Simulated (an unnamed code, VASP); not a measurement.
Given: the input of a run of the unnamed code on PPt.

Contents of input.yaml:

```yaml
crystal:
  lattice:
    - [3.7430278549, 0.0, 0.0]
    - [-1.8715139275, 3.2415572094, 0.0]
    - [0.0, 0.0, 6.353743]
  atoms:
    - { symbol: Pt, position: [0.3333333333, 0.6666666667, 0.371899] }
    - { symbol: Pt, position: [0.6666666667, 0.3333333333, 0.871899] }
    - { symbol: P, position: [0.3333333333, 0.6666666667, 0.003103] }
    - { symbol: P, position: [0.6666666667, 0.3333333333, 0.503103] }
hamiltonian:
  xc: pbe
  pseudopotentials: { kind: paw }
  dispersion: d3bj
kpoints:
  mp_grid: { grid: [8, 8, 4] }
scf:
  occupations: { method: fermi_dirac, width: 0.05 }
output:
  forces: true
  stress: true
  eigenvalues: true
relax:
  f_tol: 0.01
  max_steps: 40
  cell: { stress_tol: 0.05 }
```

Potentials or basis: unnamed-code PAW.

The run is started by

```console
$ dft run input.yaml --threads 2 --pin off --max-ram 5632MiB --backend cpu --events-out ev --progress --plain --runs-dir out
```

**Question.** Translate it to VASP 6.6.1. Potentials there: VASP PAW PBE potentials, release 64 (Pt, P).

**Answer.** As run (the cutoff follows the program's own potentials):

The input INCAR:

```
SYSTEM = PPt
PREC = Accurate
ENCUT = 600
EDIFF = 1E-6
ISMEAR = -1
SIGMA = 0.05
LREAL = .FALSE.
LASPH = .TRUE.
NELM = 60
ALGO = Normal
ISIF = 3
LWAVE = .FALSE.
LCHARG = .FALSE.
GGA = PE
IVDW = 12
IBRION = 2
NSW = 60
EDIFFG = -0.01
```

KPOINTS

```
regular mesh
0
G
  8 8 4
  0 0 0
```

POSCAR

```
PPt
1.0
    3.7430278549      0.0000000000      0.0000000000
   -1.8715139275      3.2415572094      0.0000000000
    0.0000000000      0.0000000000      6.3537430000
Pt P
2 2
Direct
    0.3333333333      0.6666666667      0.3718990000
    0.6666666667      0.3333333333      0.8718990000
    0.3333333333      0.6666666667      0.0031030000
    0.6666666667      0.3333333333      0.5031030000
```

Potentials or basis: VASP PAW PBE potentials, release 64 (Pt, P).

Launch:

```console
$ cat potpaw_PBE.64/Pt/POTCAR potpaw_PBE.64/P/POTCAR > POTCAR
$ mpirun -np 1 vasp_std > vasp.out
```

Both were run:

|  | VASP | unnamed code | unnamed code less VASP |
| --- | --- | --- | --- |
| gap on the k mesh at the Fermi level, each at its own relaxed structure (eV) | none | none | - |
| relaxed volume (Å³/atom) | 18.51 | 18.53 | +0.027 |
| relaxed length of the cell vector where the two differ most in proportion (Å) | 3.611 | 3.615 | +0.0034 |

A gap of «none» marks a metal or a gap that the smearing closes. VASP's potentials hold 30 valence electrons a cell and the unnamed code's 46, so a difference there can come from the potentials and not from the codes.

Neither program's run includes spin-orbit coupling. Noted on the unnamed code's run: the plane-wave basis is chosen anew once the cell has moved, so the energies of steps on either side of that aren't comparable.

Time and hardware:

|  | unnamed code | VASP |
| --- | --- | --- |
| wall time | 19 s | not given |
| run on | 2 threads | 1 core |
| processor | Arm Neoverse V2 | Intel Xeon 8259CL |
| launch command | `dft run input.yaml --threads 2 --pin off --max-ram 5632MiB --backend cpu --events-out ev --progress --plain --runs-dir out` | `mpirun -np 1 vasp_std > vasp.out` |

Each run was timed once on a host shared with other jobs, which can slow it. The unnamed code's time covers its whole relaxation, of 6 steps. The unnamed code was a development build. These times show the scale of the cost.
